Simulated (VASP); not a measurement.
# SiS3: single point with PBE

Crystal: SiS3.

```
CELL_PARAMETERS angstrom
2.94407 1.69976 4.63192
-2.94407 1.69976 4.63192
0.00000 -3.39951 4.63192
ATOMIC_POSITIONS crystal
Si 0.50000 0.50000 0.50000
Si 0.00000 0.00000 0.00000
S 0.07186 0.42814 0.75000
S 0.75000 0.07186 0.42814
S 0.42814 0.75000 0.07186
S 0.92814 0.57186 0.25000
S 0.25000 0.92814 0.57186
S 0.57186 0.25000 0.92814
```

```json
{
 "Program": "VASP 6.6.1",
 "Task": "single point",
 "Functional": "PBE",
 "Potentials or basis": "VASP PAW PBE potentials, release 64 (Si, S)",
 "Cutoff": "500 eV",
 "k mesh": "3 × 3 × 3",
 "Occupations": "gaussian, width 0.1 eV",
 "Spin": "no spin polarisation",
 "Dipole correction": "no",
 "Further INCAR settings": "ALGO = Normal; EDIFF = 1e-06; NBANDS = 32"
}
```

The pressure is -0.1 GPa. The largest force is 0.010 eV/Å. The band gap on the k mesh is zero (band 22 reaches 6.63 eV, above the bottom of band 23 at 5.87 eV).

Forces in eV/Å, atoms in the order of the input:
```
Si   0.000  0.000  0.000
Si   0.000  0.000  0.000
S   -0.010  0.000  0.000
S    0.005 -0.009  0.000
S    0.005  0.009  0.000
S    0.010  0.000  0.000
S   -0.005  0.009  0.000
S   -0.005 -0.009  0.000
```

Levels at points of the mesh, in eV from the Fermi level:
```csv
k point,band 19,band 20,band 21,band 22,band 23,band 24
"(0.00, 0.00, 0.00)",-0.63,-0.18,-0.18,0.54,0.54,1.79
```

It took 20 s on 1 thread of Intel(R) Xeon(R) 6975P-C (Granite Rapids) (shared host), peak memory 0.25 GiB.

Caveat: the k points lie up to 0.44 Å⁻¹ apart.
